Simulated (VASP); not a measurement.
## Be2TeI: single point with PBE

The system is Be2TeI.

```xyz
8
Lattice="-1.9881 3.4434 -0.0102 0.0347 0.0009 7.4744 5.9594 3.4402 0.0489" Properties=species:S:1:pos:R:3 pbc="T T T"
Be   -0.0132    4.5925    0.2973
Be    3.9605    4.5905    0.3270
Be    0.0344    4.5878    5.6459
Be    4.0083    4.5866    5.6755
Te    1.9698    3.4432    0.7939
Te    3.9556    6.8847    0.8129
I     0.0426    2.2951    4.5091
I     4.0164    2.2936    4.5389
```

* Program: VASP 6.6.1
* Task: single point
* Functional: PBE
* Potentials or basis: VASP PAW PBE potentials, release 64 (Be, Te, I)
* Cutoff: 520 eV
* k mesh: 6 × 4 × 4
* Occupations: gaussian, width 0.2 eV
* Spin: no spin polarisation
* Dipole correction: no
* Further INCAR settings: ALGO = Fast; EDIFF = 1e-06; NBANDS = 27

The pressure is 0.2 GPa and the largest force is 0.013 eV/Å. The band gap on the k mesh is zero (bands 17 and 18 overlap by 1.40 eV).

Forces in eV/Å, atoms in the order of the input:
```
Be   0.000 -0.001  0.013
Be   0.001  0.000  0.012
Be   0.000  0.001 -0.004
Be  -0.001  0.000 -0.004
Te   0.001 -0.002  0.003
Te   0.002 -0.001  0.003
I   -0.001  0.001 -0.011
I   -0.001  0.001 -0.011
```

Stress tensor (GPa, compression positive):
```
 0.10  0.00 -0.04
 0.00  0.11 -0.01
-0.04 -0.01  0.24
```

Levels at points of the mesh, in eV from the Fermi level:
```csv
k point,band 14,band 15,band 16,band 17,band 18,band 19,band 20,band 21
"(0.00, 0.00, 0.00)",-2.33,-1.23,-1.23,-0.17,0.54,1.41,1.66,2.47
"(0.50, 0.00, 0.00)",-3.66,-2.07,-2.07,-0.40,-0.40,3.40,3.40,3.59
"(0.00, 0.50, 0.00)",-2.08,-1.22,-1.21,-0.76,1.40,1.75,1.80,2.26
"(0.50, 0.50, 0.00)",-3.34,-2.05,-2.05,-0.17,-0.17,2.66,2.66,3.51
"(0.00, 0.00, 0.50)",-2.17,-2.00,-2.00,0.66,0.66,1.81,1.82,2.86
"(0.50, 0.00, 0.50)",-2.54,-2.45,-2.43,-0.16,-0.15,1.42,1.42,2.47
"(0.00, 0.50, 0.50)",-2.99,-2.04,-2.04,0.59,0.59,2.18,2.19,3.15
"(0.50, 0.50, 0.50)",-2.61,-2.10,-2.10,-0.74,-0.73,1.77,1.77,2.25
```

Run time: 4.8 min on 1 thread of Oxide Virtual Turin-like Processor (shared host), peak memory 0.43 GiB.

Caveat: spin-orbit coupling is left out, which moves the levels of the heavy elements.
